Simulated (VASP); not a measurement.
# Cr in VASP: single point with PBEsol

Aim: the single point of Cr with PBEsol.

Everything below comes from runs of VASP 6.6.1. Logs are shortened: lines on timing, memory, paths and dates and some standing lists are left out, and cuts for length are marked.

**1. The cell of the first run**

The cell holds a slab with vacuum, 6 atoms: a = 2.437 Å, b = 2.437 Å, c = 24.950 Å, α = 90.00°, β = 90.00°, γ = 109.47°.

**2. Single point, PBEsol**

Input file INCAR:

```
PREC = Accurate
ENCUT = 520
EDIFF = 1E-7
ISMEAR = 0
SIGMA = 0.1
LREAL = F
LASPH = T
NELM = 60
ALGO = Fast
ISIF = 2
LWAVE = F
LCHARG = T
LDIPOL = T
IDIPOL = 3
DIPOL = 0.5 0.5 0.500
GGA = PS
LELF = T
LVHAR = T
LVACPOTAV = T
NBANDS = 45
```

Input file KPOINTS:

```
Automatic mesh
0
Gamma
  15 15 1
```

Input file POSCAR:

```
Cr
1.0
    2.4371427746      0.0000000000      0.0000000000
   -0.8123809249      2.2977602435      0.0000000000
    0.0000000000      0.0000000000     24.9495937134
Cr
6
Direct
    0.5000000000      0.5000000000      0.3035967686
    0.0000000000      0.0000000000      0.3798811335
    0.5000000000      0.5000000000      0.4600789810
    0.0000000000      0.0000000000      0.5399186937
    0.5000000000      0.5000000000      0.6201195201
    0.0000000000      0.0000000000      0.6964049030
```

Potentials or basis: VASP PAW PBE potentials, release 64 (Cr_pv).

Started as:

```bash
> cat potpaw_PBE.64/Cr_pv/POTCAR > POTCAR
> mpirun -np 1 vasp_std > vasp.out
```

OUTCAR:

```text
PREC = Accurate
   ENCUT = 520
   EDIFF = 1E-7
   ISMEAR = 0
   LREAL = F
   LASPH = T
   NELM = 60
   ISIF = 2
   GGA = PS

 ion  position               nearest neighbor table
   1  0.500  0.500  0.304-   2 2.37   2 2.37   2 2.75   2 2.75
   2  0.000  0.000  0.380-   1 2.37   1 2.37   3 2.45   3 2.45   1 2.75   1 2.75   3 2.82   3 2.82

   3  0.500  0.500  0.460-   4 2.44   4 2.44   2 2.45   2 2.45   4 2.82   4 2.82   2 2.82   2 2.82

   4  0.000  0.000  0.540-   3 2.44   3 2.44   5 2.45   5 2.45   3 2.82   3 2.82   5 2.82   5 2.82

   5  0.500  0.500  0.620-   6 2.37   6 2.37   4 2.45   4 2.45   6 2.75   6 2.75   4 2.82   4 2.82

   6  0.000  0.000  0.696-   5 2.37   5 2.37   5 2.75   5 2.75

  LATTYP: Found a base centered orthorhombic cell.
 ALAT       =     2.8141700739
 B/A-ratio  =     1.4142135624
 C/A-ratio  =     8.8657021638

  Lattice vectors:

 A1 = (   2.4371427746,   0.0000000000,   0.0000000000)
 A2 = (  -0.8123809249,   2.2977602435,   0.0000000000)
 A3 = (   0.0000000000,   0.0000000000,  24.9495937134)

Analysis of symmetry for initial positions (statically):
=====================================================================
 Subroutine PRICEL returns:
 Original cell was already a primitive cell.

 Routine SETGRP: Setting up the symmetry group for a
 base centered orthorhombic supercell.

 Subroutine GETGRP returns: Found  8 space group operations
 (whereof  4 operations were pure point group operations)
 out of a pool of  8 trial point group operations.

The static configuration has the point symmetry C_2v.
 The point group associated with its full space group is D_2h.

Analysis of symmetry for dynamics (positions and initial velocities):
=====================================================================
 Subroutine PRICEL returns:
 Original cell was already a primitive cell.

 Routine SETGRP: Setting up the symmetry group for a
 base centered orthorhombic supercell.

 Subroutine GETGRP returns: Found  8 space group operations
 (whereof  4 operations were pure point group operations)
 out of a pool of  8 trial point group operations.

The dynamic configuration has the point symmetry C_2v.
 The point group associated with its full space group is D_2h.

 Subroutine INISYM returns: Found  8 space group operations
 (whereof  4 operations are pure point group operations),
 and found     1 'primitive' translations

----------------------------------------------------------------------------------------

                                     Primitive cell

  volume of cell :     139.7170

  direct lattice vectors                    reciprocal lattice vectors
     2.437142775  0.000000000  0.000000000     0.410316544  0.145068805  0.000000000
    -0.812380925  2.297760243  0.000000000     0.000000000  0.435206416  0.000000000
     0.000000000  0.000000000 24.949593713     0.000000000  0.000000000  0.040080813

  length of vectors
     2.437142775  2.437142775 24.949593713     0.435206416  0.435206416  0.040080813

  position of ions in fractional coordinates (direct lattice)
     0.500000000  0.500000000  0.303596769
     0.000000000  0.000000000  0.379881133
     0.500000000  0.500000000  0.460078981
     0.000000000  0.000000000  0.539918694
     0.500000000  0.500000000  0.620119520
     0.000000000  0.000000000  0.696404903

  ion indices of the primitive-cell ions
   primitive index   ion index
                 1           1
                 2           2
                 3           3
                 4           4
                 5           5
                 6           6

----------------------------------------------------------------------------------------

 KPOINTS: Automatic mesh

Automatic generation of k-mesh.
 Grid dimensions read from file:
 generate k-points for:   15   15    1

 Generating k-lattice:

  Cartesian coordinates                     Fractional coordinates (reciprocal lattice)
     0.027354436  0.009671254  0.000000000     0.066666667  0.000000000  0.000000000
     0.000000000  0.029013761  0.000000000     0.000000000  0.066666667  0.000000000
     0.000000000  0.000000000  0.040080813     0.000000000  0.000000000  1.000000000

  Length of vectors
     0.029013761  0.029013761  0.040080813

  Shift w.r.t. Gamma in fractional coordinates (k-lattice)
     0.000000000  0.000000000  0.000000000

 Subroutine IBZKPT returns following result:
 ===========================================

 Found     64 irreducible k-points:

 Following reciprocal coordinates:
            Coordinates               Weight
  0.000000  0.000000  0.000000      1.000000
  0.066667 -0.000000  0.000000      4.000000
  0.133333  0.000000  0.000000      4.000000
  0.200000 -0.000000  0.000000      4.000000
  0.266667  0.000000  0.000000      4.000000
  0.333333 -0.000000  0.000000      4.000000
[... 16 lines left out ...]
  0.133333  0.133333  0.000000      2.000000
  0.200000  0.133333  0.000000      4.000000
 [... further k-points ...]
   k-points           NKPTS =     64   k-points in BZ     NKDIM =     64   number of bands    NBANDS=     45
   number of dos      NEDOS =    301   number of ions     NIONS =      6
   total plane-waves  NPLWV =  62208
   dimension x,y,z NGX =    18 NGY =   18 NGZ =  192
   dimension x,y,z NGXF=    36 NGYF=   36 NGZF=  384
   ions per type =               6
   NGX,Y,Z   is equivalent  to a cutoff of  12.28, 12.28, 12.79 a.u.
   NGXF,Y,Z  is equivalent  to a cutoff of  24.56, 24.56, 25.59 a.u.
 SYSTEM =  unknown system
   PREC   = accura    normal or accurate (medium, high low for compatibility)
   ISTART =      0    job   : 0-new  1-cont  2-samecut
   ICHARG =      2    charge: 1-file 2-atom 10-const
   ISPIN  =      1    spin polarized calculation?
   LNONCOLLINEAR =      F non collinear calculations
   LSORBIT =      F    spin-orbit coupling
   LASPH  =      T    aspherical Exc in radial PAW
   ENCUT  =  520.0 eV  38.22 Ry    6.18 a.u.   4.53  4.53 46.39*2*pi/ulx,y,z
   NELM   =     60;   NELMIN=  2; NELMDL= -5     # of ELM steps
   EDIFF  = 0.1E-06   stopping-criterion for ELM
   LREAL  =      F    real-space projection
   EDIFFG = 0.1E-05   stopping-criterion for IOM
   NSW    =      0    number of steps for IOM
   IBRION =     -1    ionic relax: 0-MD 1-quasi-New 2-CG
   NFREE  =      0    steps in history (QN), initial steepest desc. (CG)
   ISIF   =      2    stress and relaxation
   ISYM   =      2    0-nonsym 1-usesym 2-fastsym
   POTIM  = 0.5000    time-step for ionic-motion
   TEBEG  =    0.0;   TEEND  =   0.0 temperature during run
   PSTRESS=    0.0 pullay stress
   NELECT =      72.0000    total number of electrons
   NUPDOWN=      -1.0000    fix difference up-down
   EMIN   =  10.00;   EMAX   =-10.00  energy-range for DOS
   EFERMI =   0.00;   METHOD = LEGACY
   ISMEAR =     0;   SIGMA  =   0.10  broadening in eV -4-tet -1-fermi 0-gaus
   EFERMI_NEDOS =   21; number of points for ismear=-14 and -15
   IALGO  =     68    algorithm
   IMIX   =      4    mixing-type and parameters
     AMIX     =   0.40;   BMIX     =  1.00
     AMIX_MAG =   1.60;   BMIX_MAG =  1.00
  volume/ion in A,a.u.               =      23.29       157.14
  Fermi-wavevector in a.u.,A,eV,Ry     =   1.312510  2.480284 23.438517  1.722682
  Thomas-Fermi vector in A             =   2.442897
   LORBIT       =      0    0 simple, 1 ext, 2 COOP (PROOUT), +10 PAW based schemes
   GGA     = PS    functional components
   LHFCALC =     F    Hartree Fock is set to
   AEXX    =    0.0000 exact exchange contribution
   IVDW    =     0    specifies the selected vdW correction
   LEPSILON=     F    determine dielectric tensor
   LRPA    =     F    only Hartree local field effects (RPA)
 non-spin polarized calculation
 RMM-DIIS sequential band-by-band and
 Gauss-broadening in eV      SIGMA  =   0.10
  energy-cutoff  :      520.00
  volume of cell :      139.72
 maximum number of plane-waves:      3847
 NGX is ok and might be reduce to    18
   NGX =  9   NGY =  9   NGZ = 93

 dipolmoment           0.000000      0.000000     -0.000000 electrons x Angstroem

 number of electron      71.9999953 magnetization

 dipolmoment           0.000000      0.000000      0.000763 electrons x Angstroem

 Free energy of the ion-electron system (eV)
  ---------------------------------------------------
  ext. energy  EPLUGINS =         0.00000000
  ---------------------------------------------------
  free energy    TOTEN  =       -58.95715973 eV

  energy without entropy =      -58.92787980  energy(sigma->0) =      -58.94251977

 E-fermi :   2.9874     XC(G=0):  -7.5454

 val. band max:        2.9860160518   @ k =  -0.2667   0.1333   0.0000
 cond. band min:       2.9876253457   @ k =   0.0667   0.0667   0.0000
 fundamental gap:      0.0016092939
 Fermi energy:         2.9874044192

 k-point     1 :       0.0000    0.0000    0.0000
  band No.  band energies     occupation
      1     -40.5602      2.00000
      2     -40.4346      2.00000
      3     -40.1974      2.00000
      4     -39.9058      2.00000
      5     -39.8873      2.00000
      6     -39.8431      2.00000
[... 37 lines left out ...]
     44       4.1457      0.00000
     45       4.1547      0.00000

 k-point     2 :       0.0667   -0.0000    0.0000
  band No.  band energies     occupation
      1     -40.5470      2.00000
      2     -40.4274      2.00000
      3     -40.2035      2.00000
      4     -39.9418      2.00000
      5     -39.8893      2.00000
      6     -39.8503      2.00000
[... 37 lines left out ...]
     44       3.9942      0.00000
     45       4.1209      0.00000

 k-point     3 :       0.1333    0.0000    0.0000
  band No.  band energies     occupation
      1     -40.5089      2.00000
      2     -40.4088      2.00000
      3     -40.2260      2.00000
      4     -40.0213      2.00000
      5     -39.9219      2.00000
      6     -39.8841      2.00000
[... 997 lines left out ...]
     44       4.2388      0.00000
     45       4.3198      0.00000

 k-point    24 :       0.2000    0.1333    0.0000
  band No.  band energies     occupation
      1     -40.3701      2.00000
      2     -40.3650      2.00000
      3     -40.3213      2.00000
      4     -40.2496      2.00000
      5     -40.0860      2.00000
      6     -39.9863      2.00000
[... 37 lines left out ...]
     44       4.3654      0.00000
     45       4.3923      0.00000

 [... further k-points ...]

------------------------ aborting loop because EDIFF is reached ----------------------------------------

  FORCE on cell =-STRESS in cart. coord.  units (eV):
  Direction    XX          YY          ZZ          XY          YZ          ZX
  --------------------------------------------------------------------------------------
  -------------------------------------------------------------------------------------
  Total       -2.2116730     -2.3059870     -0.2282908     -0.1333802      0.0000000      0.0000000
  in kB      -25.3619317    -26.4434596     -2.6178802     -1.5295114      0.0000000      0.0000000
  external PRESSURE =     -18.1410905 kB  Pullay stress =       0.0000000 kB

 VOLUME and BASIS-vectors are now :
 -----------------------------------------------------------------------------
  energy-cutoff  :      520.00
  volume of cell :      139.72
      direct lattice vectors                 reciprocal lattice vectors
     2.437142775  0.000000000  0.000000000     0.410316544  0.145068805  0.000000000
    -0.812380925  2.297760243  0.000000000     0.000000000  0.435206416  0.000000000
     0.000000000  0.000000000 24.949593713     0.000000000  0.000000000  0.040080813

 POSITION                                       TOTAL-FORCE (eV/Angst)
 -----------------------------------------------------------------------------------
      0.81238      1.14888      7.57462         0.000000      0.000000      0.005382
      0.00000      0.00000      9.47788        -0.000000      0.000000      0.020462
      0.81238      1.14888     11.47878         0.000000      0.000000      0.004337
      0.00000      0.00000     13.47075         0.000000      0.000000     -0.004337
      0.81238      1.14888     15.47173         0.000000      0.000000     -0.020462
      0.00000      0.00000     17.37502        -0.000000      0.000000     -0.005382
 -----------------------------------------------------------------------------------
    total drift:                                0.000000      0.000000      0.218839

  FREE ENERGIE OF THE ION-ELECTRON SYSTEM (eV)
  ---------------------------------------------------
  free  energy   TOTEN  =       -58.9571597274 eV

  energy  without entropy=      -58.9278798037  energy(sigma->0) =      -58.94251977

 vacuum level on the upper side and lower side of the slab         7.913         7.889
```

Wall time 12 min (1 thread of Intel Xeon 6975P-C (Granite Rapids), shared host); peak memory 0.42 GiB.

Results:

```yaml
Free_energy: -58.9572 eV
Largest_force: 0.020 eV/Å
Band_gap_on_the_k_mesh: zero (bands 36 and 37 overlap by 1.52 eV)
```

Forces on the atoms (eV/Å):
```
Cr   0.000  0.000  0.005
Cr   0.000  0.000  0.020
Cr   0.000  0.000  0.004
Cr   0.000  0.000 -0.004
Cr   0.000  0.000 -0.020
Cr   0.000  0.000 -0.005
```

Caveat: the PAW data sets were made with another functional, which shifts forces and pressure a little; the run has no spin polarisation. Spin polarisation is off, so any magnetic state and its effect on volume and gap are missing.
